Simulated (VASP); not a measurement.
The system is Ta2NbN3.

```
Ta Nb N
1.0
     4.96819    0.00000    0.00000
    -2.48409    4.30257    0.00000
     0.00000    0.00000    3.76630
Ta Nb N
2 1 3
Direct
  0.66667 0.33333 0.00000
  0.33333 0.66667 0.00000
  0.00000 0.00000 0.00000
  0.00000 0.50000 0.50000
  0.50000 0.50000 0.50000
  0.50000 0.00000 0.50000
```

The cell was generated, and may not be a known phase.

* Program: VASP 6.6.1
* Task: relaxation of cell and atoms
* Functional: PBE
* Potentials or basis: VASP PAW PBE potentials, release 64 (Ta_pv, Nb_sv, N)
* Cutoff: 600 eV
* k mesh: 3 × 3 × 3
* Occupations: gaussian, width 0.15 eV
* Spin: no spin polarisation

At the start: pressure -16.9 GPa; volume 13.42 Å³/atom.

Problem. Where does the relaxation end?

Solution. Over 9 steps the energy falls by 1008.0 meV/atom and the volume is 12.27 Å³/atom (-8.5 %); space group P6/mmm (No. 191, to 0.1 Å) before and after.

Step by step:
| step | energy change (eV) | largest force (eV/Å) | pressure (GPa) | volume (Å³) |
| --- | --- | --- | --- | --- |
| 1 | 0.0000 | 0.0000 | -16.87 | 80.51 |
| 2 | -4.4531 | 0.0000 | 54.28 | 63.05 |
| 3 | -4.9296 | 0.0000 | 30.73 | 66.12 |
| 4 | -4.6533 | 0.0000 | 1.24 | 76.80 |
| 5 | -5.9287 | 0.0000 | 12.08 | 70.82 |
| 6 | -5.9257 | 0.0000 | 10.93 | 71.23 |
| 7 | -5.9287 | 0.0000 | 11.38 | 71.07 |
| 8 | -5.7850 | 0.0000 | -13.68 | 77.67 |
| 9 | -6.0483 | 0.0000 | -0.05 | 73.65 |

Final structure:
```xyz
6
Lattice="5.4313 0.0000 0.0000 -2.7157 4.7037 0.0000 0.0000 0.0000 2.8827" Properties=species:S:1:pos:R:3 pbc="T T T"
Ta    2.7157    1.5679    0.0000
Ta    0.0000    3.1358    0.0000
Nb    0.0000    0.0000    0.0000
N    -1.3578    2.3518    1.4414
N     1.3578    2.3518    1.4414
N     2.7157    0.0000    1.4414
```

Caveat: the k points lie up to 0.73 Å⁻¹ apart in the final cell, too coarse for converged energies and pressures of a metal; a cell axis changed by over 15 % at a fixed basis, so the end point is rough.

Run time: the PBE cell relaxation behind this (6 atoms in its input) took 4.1 min of wall time on one MPI rank of Intel Xeon 8481C. Launch command: `mpirun -np 1 vasp_std > vasp.out`. The host was shared with other jobs, which can slow a run.
